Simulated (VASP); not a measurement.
# PbSeS in VASP: further runs

Runs on PbSeS. Level: PBE+D3(BJ). Tasks: single point.

Program: VASP 6.6.1. These are calculated values, not measurements. Logs are shortened: lines on timing, memory, paths and dates and some standing lists are left out, and cuts for length are marked.

**1. The cell of the first run**

The cell holds a slab with vacuum, 3 atoms: a = 3.880 Å, b = 3.880 Å, c = 23.232 Å, α = 90.00°, β = 90.00°, γ = 120.00°.

**2. Single point, PBE+D3(BJ)**

Input file INCAR:

```
SYSTEM = PbSeS
PREC = Accurate ; ENCUT = 400
EDIFF = 1E-6 ; ISMEAR = 0
SIGMA = 0.05 ; LREAL = .FALSE.
LASPH = .TRUE. ; NELM = 120
ALGO = Normal ; ISIF = 2
LWAVE = .FALSE. ; LCHARG = .TRUE.
LDIPOL = .TRUE. ; IDIPOL = 3
DIPOL = 0.5 0.5 0.501 ; GGA = PE
IVDW = 12 ; LELF = .TRUE.
LVHAR = .TRUE. ; LVACPOTAV = .TRUE.
NBANDS = 20 ; GGA_COMPAT = .FALSE.
NELMDL = -8
```

Input file KPOINTS:

```
regular mesh
0
G
  9 9 1
  0 0 0
```

Input file POSCAR:

```
PbSeS
1.0
    3.8800271382      0.0000000000      0.0000000000
   -1.9400135691      3.3602020691      0.0000000000
    0.0000000000      0.0000000000     23.2317467460
Pb S Se
1 1 1
Direct
    0.0000000000      0.0000000000      0.5034562452
    0.3333333333      0.6666666667      0.5695545363
    0.6666666667      0.3333333333      0.4304454637
```

Potentials or basis: VASP PAW PBE potentials, release 64 (Pb_d, S, Se).

On the command line:

```sh
$ cat potpaw_PBE.64/Pb_d/POTCAR potpaw_PBE.64/S/POTCAR potpaw_PBE.64/Se/POTCAR > POTCAR
$ mpirun -np 1 vasp_std > vasp.out
```

OUTCAR:

```text
SYSTEM = PbSeS
   PREC = Accurate
   ENCUT = 400
   EDIFF = 1E-6
   ISMEAR = 0
   LREAL = .FALSE.
   LASPH = .TRUE.
   NELM = 120
   ISIF = 2
   GGA = PE
   IVDW = 12
   NELMDL = -8
 IVDW          = 12

 ion  position               nearest neighbor table
   1  0.000  0.000  0.503-   2 2.72   2 2.72   2 2.72   3 2.81   3 2.81   3 2.81
   2  0.333  0.667  0.570-   1 2.72   1 2.72   1 2.72
   3  0.667  0.333  0.430-   1 2.81   1 2.81   1 2.81

  LATTYP: Found a hexagonal cell.
 ALAT       =     3.8800271382
 C/A-ratio  =     5.9875217153

  Lattice vectors:

 A1 = (   3.8800271382,   0.0000000000,   0.0000000000)
 A2 = (  -1.9400135691,   3.3602020691,   0.0000000000)
 A3 = (   0.0000000000,   0.0000000000,  23.2317467460)

Analysis of symmetry for initial positions (statically):
=====================================================================
 Subroutine PRICEL returns:
 Original cell was already a primitive cell.

 Routine SETGRP: Setting up the symmetry group for a
 hexagonal supercell.

 Subroutine GETGRP returns: Found  6 space group operations
 (whereof  6 operations were pure point group operations)
 out of a pool of 24 trial point group operations.

The static configuration has the point symmetry C_3v.

Analysis of symmetry for dynamics (positions and initial velocities):
=====================================================================
 Subroutine PRICEL returns:
 Original cell was already a primitive cell.

 Routine SETGRP: Setting up the symmetry group for a
 hexagonal supercell.

 Subroutine GETGRP returns: Found  6 space group operations
 (whereof  6 operations were pure point group operations)
 out of a pool of 24 trial point group operations.

The dynamic configuration has the point symmetry C_3v.

 Subroutine INISYM returns: Found  6 space group operations
 (whereof  6 operations are pure point group operations),
 and found     1 'primitive' translations

----------------------------------------------------------------------------------------

                                     Primitive cell

  volume of cell :     302.8880

  direct lattice vectors                    reciprocal lattice vectors
     3.880027138  0.000000000  0.000000000     0.257730156  0.148800575  0.000000000
    -1.940013569  3.360202069  0.000000000     0.000000000  0.297601150  0.000000000
     0.000000000  0.000000000 23.231746746     0.000000000  0.000000000  0.043044546

  length of vectors
     3.880027138  3.880027138 23.231746746     0.297601150  0.297601150  0.043044546

  position of ions in fractional coordinates (direct lattice)
     0.000000000  0.000000000  0.503456245
     0.333333333  0.666666667  0.569554536
     0.666666667  0.333333333  0.430445464

  ion indices of the primitive-cell ions
   primitive index   ion index
                 1           1
                 2           2
                 3           3

----------------------------------------------------------------------------------------

 KPOINTS: regular mesh

Automatic generation of k-mesh.
 Grid dimensions read from file:
 generate k-points for:    9    9    1

 Generating k-lattice:

  Cartesian coordinates                     Fractional coordinates (reciprocal lattice)
     0.028636684  0.016533397  0.000000000     0.111111111  0.000000000  0.000000000
     0.000000000  0.033066794  0.000000000     0.000000000  0.111111111  0.000000000
     0.000000000  0.000000000  0.043044546     0.000000000  0.000000000  1.000000000

  Length of vectors
     0.033066794  0.033066794  0.043044546

  Shift w.r.t. Gamma in fractional coordinates (k-lattice)
     0.000000000  0.000000000  0.000000000

 Subroutine IBZKPT returns following result:
 ===========================================

 Found     12 irreducible k-points:

 Following reciprocal coordinates:
            Coordinates               Weight
  0.000000  0.000000  0.000000      1.000000
  0.111111  0.000000  0.000000      6.000000
  0.222222  0.000000  0.000000      6.000000
  0.333333 -0.000000  0.000000      6.000000
  0.444444  0.000000  0.000000      6.000000
  0.111111  0.111111  0.000000      6.000000
  0.222222  0.111111  0.000000     12.000000
  0.333333  0.111111  0.000000     12.000000
  0.444444  0.111111  0.000000      6.000000
  0.222222  0.222222  0.000000      6.000000
  0.333333  0.222222  0.000000     12.000000
  0.333333  0.333333  0.000000      2.000000
   k-points           NKPTS =     12   k-points in BZ     NKDIM =     12   number of bands    NBANDS=     20
   number of dos      NEDOS =    301   number of ions     NIONS =      3
   total plane-waves  NPLWV = 125440
   dimension x,y,z NGX =    28 NGY =   28 NGZ =  160
   dimension x,y,z NGXF=    56 NGYF=   56 NGZF=  320
   ions per type =               1   1   1
   NGX,Y,Z   is equivalent  to a cutoff of  12.00, 12.00, 11.45 a.u.
   NGXF,Y,Z  is equivalent  to a cutoff of  23.99, 23.99, 22.90 a.u.
 SYSTEM =  PbSeS
   PREC   = accura    normal or accurate (medium, high low for compatibility)
   ISTART =      0    job   : 0-new  1-cont  2-samecut
   ICHARG =      2    charge: 1-file 2-atom 10-const
   ISPIN  =      1    spin polarized calculation?
   LNONCOLLINEAR =      F non collinear calculations
   LSORBIT =      F    spin-orbit coupling
   LASPH  =      T    aspherical Exc in radial PAW
   ENCUT  =  400.0 eV  29.40 Ry    5.42 a.u.   6.33  6.33 37.89*2*pi/ulx,y,z
   NELM   =    120;   NELMIN=  2; NELMDL= -8     # of ELM steps
   EDIFF  = 0.1E-05   stopping-criterion for ELM
   LREAL  =      F    real-space projection
   EDIFFG = 0.1E-04   stopping-criterion for IOM
   NSW    =      0    number of steps for IOM
   IBRION =     -1    ionic relax: 0-MD 1-quasi-New 2-CG
   NFREE  =      0    steps in history (QN), initial steepest desc. (CG)
   ISIF   =      2    stress and relaxation
   ISYM   =      2    0-nonsym 1-usesym 2-fastsym
   POTIM  = 0.5000    time-step for ionic-motion
   TEBEG  =    0.0;   TEEND  =   0.0 temperature during run
   PSTRESS=    0.0 pullay stress
   NELECT =      26.0000    total number of electrons
   NUPDOWN=      -1.0000    fix difference up-down
   EMIN   =  10.00;   EMAX   =-10.00  energy-range for DOS
   EFERMI =   0.00;   METHOD = LEGACY
   ISMEAR =     0;   SIGMA  =   0.05  broadening in eV -4-tet -1-fermi 0-gaus
   EFERMI_NEDOS =   21; number of points for ismear=-14 and -15
   IALGO  =     38    algorithm
   IMIX   =      4    mixing-type and parameters
     AMIX     =   0.40;   BMIX     =  1.00
     AMIX_MAG =   1.60;   BMIX_MAG =  1.00
  volume/ion in A,a.u.               =     100.96       681.33
  Fermi-wavevector in a.u.,A,eV,Ry     =   0.722169  1.364701  7.095812  0.521527
  Thomas-Fermi vector in A             =   1.812063
   LORBIT       =      0    0 simple, 1 ext, 2 COOP (PROOUT), +10 PAW based schemes
   GGA     = PE    functional components
   LHFCALC =     F    Hartree Fock is set to
   AEXX    =    0.0000 exact exchange contribution
   IVDW    =    12    specifies the selected vdW correction
   LEPSILON=     F    determine dielectric tensor
   LRPA    =     F    only Hartree local field effects (RPA)
 non-spin polarized calculation
 Gauss-broadening in eV      SIGMA  =   0.05
  energy-cutoff  :      400.00
  volume of cell :      302.89
 maximum number of plane-waves:      5521
 NGX is ok and might be reduce to    28
   NGX = 13   NGY = 13   NGZ = 75

 dipolmoment           0.000000      0.000000     -0.015015 electrons x Angstroem

 number of electron      26.0000003 magnetization

 dipolmoment           0.000000      0.000000      0.025361 electrons x Angstroem

 Free energy of the ion-electron system (eV)
  ---------------------------------------------------
  ext. energy  EPLUGINS =         0.00000000
  ---------------------------------------------------
  free energy    TOTEN  =       -11.08923446 eV

  energy without entropy =      -11.08922714  energy(sigma->0) =      -11.08923080

 E-fermi :  -3.4196     XC(G=0):  -2.9007

 val. band max:       -3.5348114765   @ k =   0.0000   0.0000   0.0000
 cond. band min:      -3.2939328729   @ k =   0.4444   0.0000   0.0000
 fundamental gap:      0.2408786036
 Fermi energy:        -3.4195702861

 k-point     1 :       0.0000    0.0000    0.0000
  band No.  band energies     occupation
      1     -20.0235      2.00000
      2     -20.0235      2.00000
      3     -19.9671      2.00000
      4     -19.9220      2.00000
      5     -19.9220      2.00000
      6     -16.9382      2.00000
[... 12 lines left out ...]
     19       2.3837      0.00000
     20       2.7965      0.00000

 k-point     2 :       0.1111    0.0000    0.0000
  band No.  band energies     occupation
      1     -20.0425      2.00000
      2     -20.0124      2.00000
      3     -19.9581      2.00000
      4     -19.9325      2.00000
      5     -19.9221      2.00000
      6     -16.8190      2.00000
[... 12 lines left out ...]
     19       2.5728      0.00000
     20       3.0089      0.00000

 k-point     3 :       0.2222    0.0000    0.0000
  band No.  band energies     occupation
      1     -20.0975      2.00000
      2     -19.9889      2.00000
      3     -19.9572      2.00000
      4     -19.9289      2.00000
      5     -19.9171      2.00000
      6     -16.4726      2.00000
[... 12 lines left out ...]
     19       3.0494      0.00000
     20       3.5065      0.00000

 k-point     4 :       0.3333   -0.0000    0.0000
  band No.  band energies     occupation
      1     -20.1629      2.00000
      2     -19.9753      2.00000
      3     -19.9745      2.00000
      4     -19.9015      2.00000
      5     -19.8978      2.00000
      6     -15.9546      2.00000
[... 12 lines left out ...]
     19       3.4216      0.00000
     20       3.8699      0.00000

 k-point     5 :       0.4444    0.0000    0.0000
  band No.  band energies     occupation
      1     -20.2052      2.00000
      2     -19.9848      2.00000
      3     -19.9734      2.00000
      4     -19.8837      2.00000
      5     -19.8781      2.00000
      6     -15.4435      2.00000
[... 12 lines left out ...]
     19       4.4011      0.00000
     20       4.8172      0.00000

 k-point     6 :       0.1111    0.1111    0.0000
  band No.  band energies     occupation
      1     -20.0747      2.00000
      2     -20.0026      2.00000
      3     -19.9459      2.00000
      4     -19.9418      2.00000
      5     -19.9183      2.00000
      6     -16.5854      2.00000
[... 12 lines left out ...]
     19       2.9071      0.00000
     20       3.3560      0.00000

 k-point     7 :       0.2222    0.1111    0.0000
  band No.  band energies     occupation
      1     -20.1276      2.00000
      2     -19.9942      2.00000
      3     -19.9604      2.00000
      4     -19.9260      2.00000
      5     -19.8979      2.00000
      6     -16.1466      2.00000
[... 12 lines left out ...]
     19       3.4066      0.00000
     20       3.7304      0.00000

 k-point     8 :       0.3333    0.1111    0.0000
  band No.  band energies     occupation
      1     -20.1758      2.00000
      2     -19.9924      2.00000
      3     -19.9724      2.00000
      4     -19.9030      2.00000
      5     -19.8809      2.00000
      6     -15.6045      2.00000
[... 12 lines left out ...]
     19       4.0179      0.00000
     20       4.4516      0.00000

 k-point     9 :       0.4444    0.1111    0.0000
  band No.  band energies     occupation
      1     -20.1947      2.00000
      2     -19.9931      2.00000
      3     -19.9773      2.00000
      4     -19.8837      2.00000
      5     -19.8825      2.00000
      6     -15.2731      2.00000
[... 12 lines left out ...]
     19       4.9924      0.00000
     20       5.1071      0.00000

 k-point    10 :       0.2222    0.2222    0.0000
  band No.  band energies     occupation
      1     -20.1460      2.00000
      2     -20.0180      2.00000
      3     -19.9561      2.00000
      4     -19.9246      2.00000
      5     -19.8810      2.00000
      6     -15.6662      2.00000
[... 12 lines left out ...]
     19       3.9489      0.00000
     20       4.2825      0.00000

 k-point    11 :       0.3333    0.2222    0.0000
  band No.  band energies     occupation
      1     -20.1524      2.00000
      2     -20.0397      2.00000
      3     -19.9542      2.00000
      4     -19.9093      2.00000
      5     -19.8828      2.00000
      6     -15.1999      2.00000
[... 12 lines left out ...]
     19       4.7427      0.00000
     20       5.0449      0.00000

 k-point    12 :       0.3333    0.3333    0.0000
  band No.  band energies     occupation
      1     -20.1060      2.00000
      2     -20.0953      2.00000
      3     -19.9281      2.00000
      4     -19.9263      2.00000
      5     -19.8887      2.00000
      6     -14.9619      2.00000
[... 12 lines left out ...]
     19       4.9878      0.00000
     20       5.0892      0.00000

------------------------ aborting loop because EDIFF is reached ----------------------------------------

 Edisp (eV)   -0.69929

 E8    (eV) :    -0.3256

  FORCE on cell =-STRESS in cart. coord.  units (eV):
  Direction    XX          YY          ZZ          XY          YZ          ZX
  --------------------------------------------------------------------------------------
  -------------------------------------------------------------------------------------
  Total       0.00434     0.00434    -0.03172     0.00000     0.00000     0.00000
  in kB       0.02297     0.02297    -0.16781     0.00000     0.00000     0.00000
  external pressure =       -0.04 kB  Pullay stress =        0.00 kB

 VOLUME and BASIS-vectors are now :
 -----------------------------------------------------------------------------
  energy-cutoff  :      400.00
  volume of cell :      302.89
      direct lattice vectors                 reciprocal lattice vectors
     3.880027138  0.000000000  0.000000000     0.257730156  0.148800575  0.000000000
    -1.940013569  3.360202069  0.000000000     0.000000000  0.297601150  0.000000000
     0.000000000  0.000000000 23.231746746     0.000000000  0.000000000  0.043044546

 POSITION                                       TOTAL-FORCE (eV/Angst)
 -----------------------------------------------------------------------------------
      0.00000      0.00000     11.69617         0.000000      0.000000      0.021583
     -0.00000      2.24013     13.23175        -0.000000     -0.000000     -0.010541
      1.94001      1.12007     10.00000         0.000000     -0.000000     -0.011043
 -----------------------------------------------------------------------------------
    total drift:                                0.000000     -0.000000      0.000642

  FREE ENERGIE OF THE ION-ELECTRON SYSTEM (eV)
  ---------------------------------------------------
  free  energy   TOTEN  =       -11.7885201124 eV

  energy  without entropy=      -11.7885127954  energy(sigma->0) =      -11.78851645

 vacuum level on the upper side and lower side of the slab         2.775         2.422
```

Wall time 2 min (1 thread of Intel Xeon 8259CL, shared host); peak memory 0.37 GiB.

What came out:

* Free energy: -11.7885 eV
* Largest force: 0.022 eV/Å
* Band gap on the k mesh: 0.24 eV (least direct gap 0.60 eV)
* Dispersion energy per atom: -0.233 eV

Forces in eV/Å, atoms in the order of the input:
```
Pb   0.000  0.000  0.022
S    0.000  0.000 -0.011
Se   0.000  0.000 -0.011
```

Levels at points of the mesh, in eV from the valence-band top:
| k point | band 10 | band 11 | band 12 | band 13 | band 14 | band 15 | band 16 | band 17 |
| --- | --- | --- | --- | --- | --- | --- | --- | --- |
| (0.00, 0.00, 0.00) | -0.86 | -0.86 | 0.00 | 0.00 | 0.73 | 3.19 | 4.87 | 4.87 |

Caveat: spin-orbit coupling is left out, which moves the levels of the heavy elements.

**3. Single point, PBE+D3(BJ)**

This run uses another cell than the first one.

Input file INCAR:

```
ALGO = Normal ; DIPOL = 0.5 0.5 0.500
EDIFF = 1E-6 ; ENCUT = 400
GGA = PE ; GGA_COMPAT = False
IDIPOL = 3 ; ISIF = 2
ISMEAR = 0 ; IVDW = 12
LASPH = True ; LCHARG = False
LDIPOL = True ; LREAL = False
LWAVE = False ; NBANDS = 20
NELM = 120 ; NELMDL = -8
PREC = Accurate ; SIGMA = 0.05
```

Input file KPOINTS:

```
k-points
0
Gamma
  12 12 1
```

Input file POSCAR:

```
PbSeS
1.0
    3.5135001600      0.0000000000      0.0000000000
   -1.7567500800      3.0427803900      0.0000000000
    0.0000000000      0.0000000000     22.9800141990
Pb S Se
1 1 1
Direct
    0.0000000000      0.0000000000      0.5000000000
    0.3333333300      0.6666666700      0.5648392593
    0.6666666700      0.3333333300      0.4351607407
```

Potentials or basis: VASP PAW PBE potentials, release 64 (Pb_d, S, Se).

On the command line:

```sh
$ cat potpaw_PBE.64/Pb_d/POTCAR potpaw_PBE.64/S/POTCAR potpaw_PBE.64/Se/POTCAR > POTCAR
$ mpirun -np 1 vasp_std > vasp.out
```

Run time: 95 s. Hardware: 1 thread of Intel Xeon 8259CL, shared host; peak memory 0.3 GiB.

Results (log left out):

```
Free energy                : -10.2790 eV
Largest force              : 4.586 eV/Å
Band gap on the k mesh     : 0.50 eV (least direct gap 0.97 eV)
Dispersion energy per atom : -0.296 eV
```

Forces in eV/Å, atoms in the order of the input:
```
Pb   0.000  0.000  2.216
S    0.000  0.000  2.370
Se   0.000  0.000 -4.586
```

Levels at points of the mesh, in eV from the valence-band top:
```tsv
k point	band 11	band 12	band 13	band 14	band 15	band 16
(0.00, 0.00, 0.00)	-0.99	0.00	0.00	1.99	3.49	5.02
(0.50, 0.00, 0.00)	-3.11	-1.11	-0.47	0.50	4.07	5.45
```

Caveat: spin-orbit coupling is left out, which moves the levels of the heavy elements.

**4. Single point, PBE+D3(BJ)**

This run uses another cell than the first one.

Input file INCAR:

```
SYSTEM = PbSeS
PREC = Accurate
ENCUT = 400
EDIFF = 1E-6
ISMEAR = 0
SIGMA = 0.05
LREAL = .False.
LASPH = .True.
NELM = 120
ALGO = Normal
ISIF = 2
LWAVE = .False.
LCHARG = .True.
LDIPOL = .True.
IDIPOL = 3
DIPOL = 0.5 0.5 0.500
GGA = PE
IVDW = 12
LELF = .True.
LVHAR = .True.
LVACPOTAV = .True.
NBANDS = 20
GGA_COMPAT = .False.
NELMDL = -8
```

Input file KPOINTS:

```
Automatic mesh
0
Gamma
  12 12 1
  0 0 0
```

Input file POSCAR:

```
PbSeS
1.0
    3.8800271382      0.0000000000      0.0000000000
   -1.9400135691      3.3602020691      0.0000000000
    0.0000000000      0.0000000000     22.9800141990
Pb S Se
1 1 1
Direct
    0.0000000000      0.0000000000      0.5023294042
    0.3333333333      0.6666666667      0.5691517633
    0.6666666667      0.3333333333      0.4285188325
```

On the command line:

```sh
$ cat potpaw_PBE.64/Pb_d/POTCAR potpaw_PBE.64/S/POTCAR potpaw_PBE.64/Se/POTCAR > POTCAR
$ mpirun -np 1 vasp_std > vasp.out
```

It took 2.2 min on 1 thread of Intel Xeon 8259CL, shared host; peak memory 0.39 GiB.

The run converged. Its results:

```yaml
Free_energy: -11.7894 eV
Largest_force: 0.025 eV/Å
Band_gap_on_the_k_mesh: 0.19 eV (least direct gap 0.56 eV)
Dispersion_energy_per_atom: -0.233 eV
```

Forces in eV/Å, atoms in the order of the input:
```
Pb   0.000  0.000  0.025
S    0.000  0.000 -0.011
Se   0.000  0.000 -0.015
```

Levels at points of the mesh, in eV from the valence-band top:
```
           k point  band 10  band 11  band 12  band 13  band 14  band 15  band 16  band 17
(0.00, 0.00, 0.00)    -0.85    -0.85     0.00     0.00     0.73     3.19     4.88     4.88
(0.50, 0.00, 0.00)    -2.25    -2.17    -0.75    -0.37     0.19     4.03     5.43     5.73
```

Caveat: spin-orbit coupling is left out, which moves the levels of the heavy elements.

**5. Summary**

| cell | k mesh | gap on the mesh (eV) | largest force (eV/Å) |
| --- | --- | --- | --- |
| a = 3.880, b = 3.880, c = 23.232 Å, angles 90.0, 90.0, 120.0°, 3 atoms, atomic positions A | 9 × 9 × 1 | 0.24 | 0.02 |
| a = 3.514, b = 3.514, c = 22.980 Å, angles 90.0, 90.0, 120.0°, 3 atoms, atomic positions B | 12 × 12 × 1 | 0.50 | 4.59 |
| a = 3.880, b = 3.880, c = 22.980 Å, angles 90.0, 90.0, 120.0°, 3 atoms, atomic positions A | 12 × 12 × 1 | 0.19 | 0.03 |

Alike in all rows: task single point; level PBE+D3(BJ); potentials or basis VASP PAW PBE potentials, release 64 (Pb_d, S, Se); no spin polarisation; cutoff (eV) 400; smearing gaussian 0.05 eV.

Caveats: spin-orbit coupling is left out, which moves the levels of the heavy elements.

Absolute energies hang on the potentials; compare differences alone.
